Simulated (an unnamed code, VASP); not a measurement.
## GaP in VASP and in the unnamed code

The input INCAR:

```
SYSTEM = GaP
ALGO = Normal
EDIFF = 1E-7
EDIFFG = -0.008
ENCUT = 450
GGA = PE
GGA_COMPAT = .False.
IBRION = 2
ISIF = 2
ISMEAR = 0
KPAR = 4
LASPH = .True.
LCHARG = .False.
LREAL = .False.
LWAVE = .False.
NELM = 120
NELMIN = 4
NSW = 60
PREC = Accurate
SIGMA = 0.02
```

Contents of KPOINTS:

```
k-points
0
Gamma
  8 8 6
  0 0 0
```

File POSCAR:

```
GaP
1.0
    2.7525584901      2.7525584901      0.0000000000
   -2.7525584901      2.7525584901      0.0000000000
    0.1751717497      0.1751717497      5.5051169803
Ga P
2 2
Direct
   -0.0027596883      0.0000000000      0.0001001701
    0.4972403117      0.5000000000      0.5001001701
    0.5027596883      0.0000000000      0.7498998299
    0.0027596883      0.5000000000      0.2498998299
```

Input for the unnamed code:

```yaml
crystal:
  lattice:
    - [2.7525584901, 2.7525584901, 0.0]
    - [-2.7525584901, 2.7525584901, 0.0]
    - [0.1751717497, 0.1751717497, 5.5051169803]
  atoms:
    - { symbol: Ga, position: [-0.0027596883, 0.0, 0.0001001701] }
    - { symbol: Ga, position: [0.4972403117, 0.5, 0.5001001701] }
    - { symbol: P, position: [0.5027596883, 0.0, 0.7498998299] }
    - { symbol: P, position: [0.0027596883, 0.5, 0.2498998299] }
basis:
  ecutwfc: 420
kpoints:
  mp_grid: { grid: [8, 8, 6] }
hamiltonian:
  xc: pbe
scf:
  occupations: { method: gaussian, width: 0.02 }
output:
  forces: true
  stress: true
  eigenvalues: true
relax:
  adjacent_minimum: "off"
  f_tol: 0.008
  max_steps: 40
```

Change from the starting cell: shear of c along a, cell held, atoms relaxed: +4.5 %.

Alike in both runs: task relaxation of the atoms; functional PBE; k mesh 8 × 8 × 6; occupations gaussian, width 0.02 eV; no spin polarisation.

|  | VASP | unnamed code |
| --- | --- | --- |
| version | VASP 6.6.1 | unnamed code |
| potentials or method | VASP PAW PBE potentials, release 64 (Ga_d, P), cutoff 450 eV | scalar-relativistic, plane waves, PAW |
| valence electrons in the cell | 36 | 36 |

```tsv
	VASP	unnamed code	unnamed code less VASP
gap on the k mesh at the Fermi level, each at its own relaxed structure (eV)	1.11	1.12	+0.004
```

The unnamed code's warnings: stress scf threshold loose.

Time and hardware:

- unnamed code: 58 s of wall time on 1 thread of an Arm Neoverse V2, started by `dft run input.yaml --threads 1 --pin off --max-ram 2560MiB --backend cpu --events-out ev --progress --plain --runs-dir out`.

Each time is that of a single run on a host shared with other jobs, which can slow it. The unnamed code's time covers its whole relaxation, of 3 steps. The unnamed code was a development build. These times show the scale of the cost.
